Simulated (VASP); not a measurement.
# GaMo (Pmma) in VASP: single point with PBE

Aim: the single point of GaMo with PBE.

Everything below comes from runs of VASP 6.6.1. Logs are shortened: lines on timing, memory, paths and dates and some standing lists are left out, and cuts for length are marked.

## 1. The cell of the first run

Symmetry: Pmma, No. 51, orthorhombic system. The conventional cell has a = 4.605 Å, b = 2.738 Å, c = 4.863 Å, α = 90.00°, β = 90.00°, γ = 90.00°. Within 3.6 Å of Ga (site symmetry mm2) lie 4 Ga at 2.74 to 2.80 Å and 8 Mo at 2.76 to 2.82 Å. Mo (site symmetry mm2) has 4 Mo at 2.74 to 2.77 Å and 8 Ga at 2.76 to 2.82 Å within 3.6 Å.

## 2. Single point, PBE

Contents of INCAR:

```
SYSTEM = GaMo
PREC = Accurate
ENCUT = 520
EDIFF = 1E-6
ISMEAR = 0
SIGMA = 0.2
LREAL = .False.
LASPH = .True.
NELM = 60
ALGO = Normal
ISIF = 2
LWAVE = .False.
LCHARG = .False.
GGA = PE
NBANDS = 35
```

Contents of KPOINTS:

```
Automatic mesh
0
Gamma
  4 6 4
  0 0 0
```

Contents of POSCAR:

```
GaMo
1.0
    4.6050363730      0.0000000000      0.0000000000
    0.0000000000      2.7376252905      0.0000000000
    0.0000000000      0.0000000000      4.8630937556
Ga Mo
2 2
Direct
    0.7500000000      0.0000000000      0.6638770093
    0.2500000000      0.0000000000      0.3361229907
    0.7500000000      0.5000000000      0.1574136978
    0.2500000000      0.5000000000      0.8425863022
```

Potentials or basis: VASP PAW PBE potentials, release 64 (Ga_d, Mo_sv).

On the command line:

```
$ cat potpaw_PBE.64/Ga_d/POTCAR potpaw_PBE.64/Mo_sv/POTCAR > POTCAR
$ mpirun -np 1 vasp_std > vasp.out
```

OUTCAR:

```text
SYSTEM = GaMo
   PREC = Accurate
   ENCUT = 520
   EDIFF = 1E-6
   ISMEAR = 0
   LREAL = .False.
   LASPH = .True.
   NELM = 60
   ISIF = 2
   GGA = PE

 ion  position               nearest neighbor table
   1  0.750  0.000  0.664-   3 2.76   3 2.76   2 2.80   2 2.80   4 2.82   4 2.82   4 2.82   4 2.82
                             3 2.82   3 2.82
   2  0.250  0.000  0.336-   4 2.76   4 2.76   1 2.80   1 2.80   3 2.82   3 2.82   3 2.82   3 2.82
                             4 2.82   4 2.82
   3  0.750  0.500  0.157-   1 2.76   1 2.76   4 2.77   4 2.77   2 2.82   2 2.82   2 2.82   2 2.82
                             1 2.82   1 2.82
   4  0.250  0.500  0.843-   2 2.76   2 2.76   3 2.77   3 2.77   1 2.82   1 2.82   1 2.82   1 2.82
                             2 2.82   2 2.82

  LATTYP: Found a simple orthorhombic cell.
 ALAT       =     2.7376252905
 B/A-ratio  =     1.6821280798
 C/A-ratio  =     1.7763913025

  Lattice vectors:

 A1 = (   0.0000000000,  -2.7376252905,   0.0000000000)
 A2 = (   4.6050363730,   0.0000000000,   0.0000000000)
 A3 = (   0.0000000000,   0.0000000000,   4.8630937556)

Analysis of symmetry for initial positions (statically):
=====================================================================
 Subroutine PRICEL returns:
 Original cell was already a primitive cell.

 Routine SETGRP: Setting up the symmetry group for a
 simple orthorhombic supercell.

 Subroutine GETGRP returns: Found  8 space group operations
 (whereof  4 operations were pure point group operations)
 out of a pool of  8 trial point group operations.

The static configuration has the point symmetry C_2h.
 The point group associated with its full space group is D_2h.

Analysis of symmetry for dynamics (positions and initial velocities):
=====================================================================
 Subroutine PRICEL returns:
 Original cell was already a primitive cell.

 Routine SETGRP: Setting up the symmetry group for a
 simple orthorhombic supercell.

 Subroutine GETGRP returns: Found  8 space group operations
 (whereof  4 operations were pure point group operations)
 out of a pool of  8 trial point group operations.

The dynamic configuration has the point symmetry C_2h.
 The point group associated with its full space group is D_2h.

 Subroutine INISYM returns: Found  8 space group operations
 (whereof  4 operations are pure point group operations),
 and found     1 'primitive' translations

----------------------------------------------------------------------------------------

                                     Primitive cell

[... 97 lines left out ...]
   NSW    =      0    number of steps for IOM
   IBRION =     -1    ionic relax: 0-MD 1-quasi-New 2-CG
   NFREE  =      0    steps in history (QN), initial steepest desc. (CG)
   ISIF   =      2    stress and relaxation
   ISYM   =      2    0-nonsym 1-usesym 2-fastsym
   POTIM  = 0.5000    time-step for ionic-motion
   TEBEG  =    0.0;   TEEND  =   0.0 temperature during run
   PSTRESS=    0.0 pullay stress
   NELECT =      54.0000    total number of electrons
   NUPDOWN=      -1.0000    fix difference up-down
   EMIN   =  10.00;   EMAX   =-10.00  energy-range for DOS
   EFERMI =   0.00;   METHOD = LEGACY
   ISMEAR =     0;   SIGMA  =   0.20  broadening in eV -4-tet -1-fermi 0-gaus
   EFERMI_NEDOS =   21; number of points for ismear=-14 and -15
   IALGO  =     38    algorithm
   IMIX   =      4    mixing-type and parameters
     AMIX     =   0.40;   BMIX     =  1.00
     AMIX_MAG =   1.60;   BMIX_MAG =  1.00
  volume/ion in A,a.u.               =      15.33       103.43
  Fermi-wavevector in a.u.,A,eV,Ry     =   1.569277  2.965503 33.506105  2.462629
  Thomas-Fermi vector in A             =   2.671183
   LORBIT       =      0    0 simple, 1 ext, 2 COOP (PROOUT), +10 PAW based schemes
   GGA     = PE    functional components
   LHFCALC =     F    Hartree Fock is set to
   AEXX    =    0.0000 exact exchange contribution
   IVDW    =     0    specifies the selected vdW correction
   LEPSILON=     F    determine dielectric tensor
   LRPA    =     F    only Hartree local field effects (RPA)
 non-spin polarized calculation
 Gauss-broadening in eV      SIGMA  =   0.20
  energy-cutoff  :      520.00
  volume of cell :       61.31
 maximum number of plane-waves:      1676
 NGX is ok and might be reduce to    36

 number of electron      54.0000020 magnetization

 Free energy of the ion-electron system (eV)
  ---------------------------------------------------
  ext. energy  EPLUGINS =         0.00000000
  ---------------------------------------------------
  free energy    TOTEN  =       -27.50622670 eV

  energy without entropy =      -27.44546356  energy(sigma->0) =      -27.47584513

 E-fermi :  10.3610     XC(G=0): -12.8090

 val. band max:       10.3579293397   @ k =   0.0000   0.1667   0.2500
 cond. band min:      10.4028159117   @ k =   0.2500   0.5000   0.0000
 fundamental gap:      0.0448865721
 Fermi energy:        10.3609763099

 k-point     1 :       0.0000    0.0000    0.0000
  band No.  band energies     occupation
      1     -50.7620      2.00000
      2     -50.6623      2.00000
      3     -25.0948      2.00000
      4     -24.9487      2.00000
      5     -24.7448      2.00000
      6     -24.5216      2.00000
[... 901 lines left out ...]
     34      13.5997      0.00000
     35      17.4100      0.00000

 [... further k-points ...]

------------------------ aborting loop because EDIFF is reached ----------------------------------------

  FORCE on cell =-STRESS in cart. coord.  units (eV):
  Direction    XX          YY          ZZ          XY          YZ          ZX
  --------------------------------------------------------------------------------------
  -------------------------------------------------------------------------------------
  Total        0.1665940      0.0162785      0.0657135      0.0000000      0.0000000      0.0000000
  in kB        4.3536175      0.4254069      1.7172961      0.0000000      0.0000000      0.0000000
  external PRESSURE =       2.1654402 kB  Pullay stress =       0.0000000 kB

 VOLUME and BASIS-vectors are now :
 -----------------------------------------------------------------------------
  energy-cutoff  :      520.00
  volume of cell :       61.31
      direct lattice vectors                 reciprocal lattice vectors
     4.605036373  0.000000000  0.000000000     0.217153551  0.000000000  0.000000000
     0.000000000  2.737625291  0.000000000     0.000000000  0.365280085  0.000000000
     0.000000000  0.000000000  4.863093756     0.000000000  0.000000000  0.205630418

 POSITION                                       TOTAL-FORCE (eV/Angst)
 -----------------------------------------------------------------------------------
      3.45378      0.00000      3.22850         0.000000     -0.000000     -0.054712
      1.15126      0.00000      1.63460        -0.000000     -0.000000      0.054712
      3.45378      1.36881      0.76552         0.000000     -0.000000      0.066138
      1.15126      1.36881      4.09758        -0.000000      0.000000     -0.066138
 -----------------------------------------------------------------------------------
    total drift:                                0.000000     -0.000000      0.000000

  FREE ENERGIE OF THE ION-ELECTRON SYSTEM (eV)
  ---------------------------------------------------
  free  energy   TOTEN  =       -27.5062267040 eV

  energy  without entropy=      -27.4454635565  energy(sigma->0) =      -27.47584513
```

Run time: 20 s. Hardware: 1 thread of Intel Xeon 8481C, shared host; peak memory 0.21 GiB.

Results:

| Quantity | Value |
| --- | --- |
| Free energy | -27.5062 eV |
| Pressure | 0.2 GPa |
| Largest force | 0.066 eV/Å |
| Band gap on the k mesh | zero (bands 27 and 28 overlap by 1.71 eV) |

Forces in eV/Å, atoms in the order of the input:
```
Ga   0.000  0.000 -0.055
Ga   0.000  0.000  0.055
Mo   0.000  0.000  0.066
Mo   0.000  0.000 -0.066
```

Levels at points of the mesh, in eV from the Fermi level:
```csv
k point,band 24,band 25,band 26,band 27,band 28,band 29,band 30,band 31
"(0.00, 0.00, 0.00)",-3.09,-1.85,-0.74,0.57,0.70,1.09,1.62,1.71
"(0.50, 0.00, 0.00)",-2.78,-2.23,-2.23,0.69,0.69,0.73,0.73,1.92
"(0.00, 0.50, 0.00)",-3.83,-1.65,-1.45,0.08,0.12,1.14,3.10,3.76
"(0.50, 0.50, 0.00)",-4.22,-1.59,-1.59,0.96,0.96,1.17,1.17,3.59
"(0.00, 0.00, 0.50)",-2.85,-2.22,-1.62,0.73,0.84,1.08,1.10,1.56
"(0.50, 0.00, 0.50)",-2.94,-2.38,-2.38,0.44,0.44,1.19,1.19,2.10
"(0.00, 0.50, 0.50)",-2.68,-1.49,-1.17,-0.85,-0.08,0.83,1.16,2.89
"(0.50, 0.50, 0.50)",-2.59,-1.34,-1.34,-0.40,-0.40,0.29,0.29,2.74
```

Caveat: the k points lie up to 0.38 Å⁻¹ apart, too coarse for converged energies and pressures of a metal.

The gap in the log of VASP goes by the Fermi energy; the results here count the filled bands.